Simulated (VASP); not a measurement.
Set up this calculation in VASP 6.6.1, as the native input.

| Item | Value |
| --- | --- |
| Task | single point |
| Functional | PBE |
| Potentials or basis | VASP PAW PBE potentials, release 64 (Al, W_sv) |
| Cutoff | 500 eV |
| k mesh | 4 × 4 × 3 |
| Occupations | gaussian, width 0.2 eV |
| Spin | no spin polarisation |
| Dipole correction | no |
| Further INCAR settings | ALGO = Normal; EDIFF = 1e-06; NBANDS = 32 |

The structure of Al2W3 lies in POSCAR:

```
Al2W3
1.0
    5.1992299530      0.0000000034      0.0000000000
   -2.5996149794      4.5026652178      0.0000000000
    0.0000000000      0.0000000000      4.6624137402
Al W
2 3
Direct
    0.3333333333      0.6666666667      0.4999957247
    0.6666666667      0.3333333333      0.5000042753
    0.5000000000      0.0000000000      0.0000000000
    0.0000000000      0.5000000000      0.0000000000
    0.5000000000      0.5000000000      0.0000000000
```

The cell was generated, and may not be a known phase.

These files were run (other wordings do the same):

INCAR

```
SYSTEM = Al2W3
  PREC = Accurate
  ENCUT = 500
  EDIFF = 1E-6
  ISMEAR = 0
  SIGMA = 0.2
  LREAL = .FALSE.
  LASPH = .TRUE.
  NELM = 120
  ALGO = Normal
  ISIF = 2
  LWAVE = .FALSE.
  LCHARG = .TRUE.
  GGA = PE
  LELF = .TRUE.
  LVHAR = .TRUE.
  NBANDS = 32
  GGA_COMPAT = .FALSE.
```

KPOINTS

```
Automatic mesh
0
G
  4 4 3
  0 0 0
```

Potentials or basis: VASP PAW PBE potentials, release 64 (Al, W_sv).

Command:

```console
$ cat potpaw_PBE.64/Al/POTCAR potpaw_PBE.64/W_sv/POTCAR > POTCAR
$ mpirun -np 1 vasp_std > vasp.out
```

Results of the run:

```
Pressure               : 0.7 GPa
Band gap on the k mesh : zero (bands 24 and 25 overlap by 0.44 eV)
```

Caveat: the k points lie up to 0.45 Å⁻¹ apart; spin-orbit coupling is left out, which moves the levels of the heavy elements.

It took 53 s on 1 thread of Intel(R) Xeon(R) Processor (Emerald Rapids), on a shared host, peak memory 0.23 GiB.
